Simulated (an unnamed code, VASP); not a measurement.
**Two plane-wave programs on Br**

Contents of INCAR:

```
PREC = Accurate
ENCUT = 600
EDIFF = 1E-6
ISMEAR = -1
SIGMA = 0.05
LREAL = False
LASPH = True
NELM = 100
ALGO = Normal
ISIF = 3
LWAVE = False
LCHARG = False
GGA = PE
IBRION = 2
NSW = 100
EDIFFG = -0.005
```

KPOINTS

```
Automatic mesh
0
Gamma
  14 14 14
```

POSCAR

```
Br
1.0
    0.0000000000      2.5869375520      2.5869375520
    2.5869375520      0.0000000000      2.5869375520
    2.5869375520      2.5869375520      0.0000000000
Br
2
Direct
    0.0000000000      0.0000000000      0.0000000000
    0.2500000000      0.2500000000      0.2500000000
```

Input for the unnamed code:

```yaml
crystal:
  lattice:
    - [0.0, 2.586937552, 2.586937552]
    - [2.586937552, 0.0, 2.586937552]
    - [2.586937552, 2.586937552, 0.0]
  atoms:
    - { symbol: Br, position: [0.0, 0.0, 0.0] }
    - { symbol: Br, position: [0.25, 0.25, 0.25] }
kpoints:
  mp_grid: { grid: [14, 14, 14] }
scf:
  occupations: { method: fermi_dirac, width: 0.05 }
hamiltonian:
  xc: pbe
  pseudopotentials: { kind: paw, paw: { folder: soft_1 } }
output:
  forces: true
  stress: true
  write_density: true
  write_potential: true
  elf: true
  volumetric_format: npy
relax:
  f_tol: 0.005
  max_steps: 80
  cell: {}
```

Alike in both runs: task relaxation of cell and atoms; functional PBE; k mesh 14 × 14 × 14; occupations fermi-dirac, width 0.05 eV; no spin polarisation.

|  | VASP | unnamed code |
| --- | --- | --- |
| version | VASP 6.6.1 | unnamed code |
| potentials or method | VASP PAW PBE potentials, release 64 (Br) | PAW with the unnamed code's earlier generated frozen-core files (soft_1), scalar-relativistic |
| plane-wave cutoff (eV) | 600 | 420 |
| valence electrons in the cell | 14 | 14 |

The unnamed code gave:

| Item | Value |
| --- | --- |
| relaxed volume (Å³/atom) | 42.90 |
| relaxed length of the cell vector where the two differ most in proportion (Å) | 4.951 |

Task: Estimate VASP's values.

Result: Relaxed volume (Å³/atom): 42.88; relaxed length of the cell vector where the two differ most in proportion (Å): 4.950.

Noted on VASP's run: the volume moved by over 15 %.

Run times:

|  | unnamed code | VASP |
| --- | --- | --- |
| wall time | 37 s | not given |
| run on | 1 thread | 1 core |
| processor | Arm Neoverse V1 | Intel Xeon Platinum 8559C (Emerald Rapids) |
| launch command | `dft run input.yaml --threads 1 --pin off --max-ram 2048MiB --backend cpu --events-out ev --progress --plain --runs-dir out` | `mpirun -np 1 vasp_std > vasp.out` |

Each run was timed once on a shared host, so it is rough. The unnamed code's time covers its whole relaxation, of 11 steps. The unnamed code was a development build.
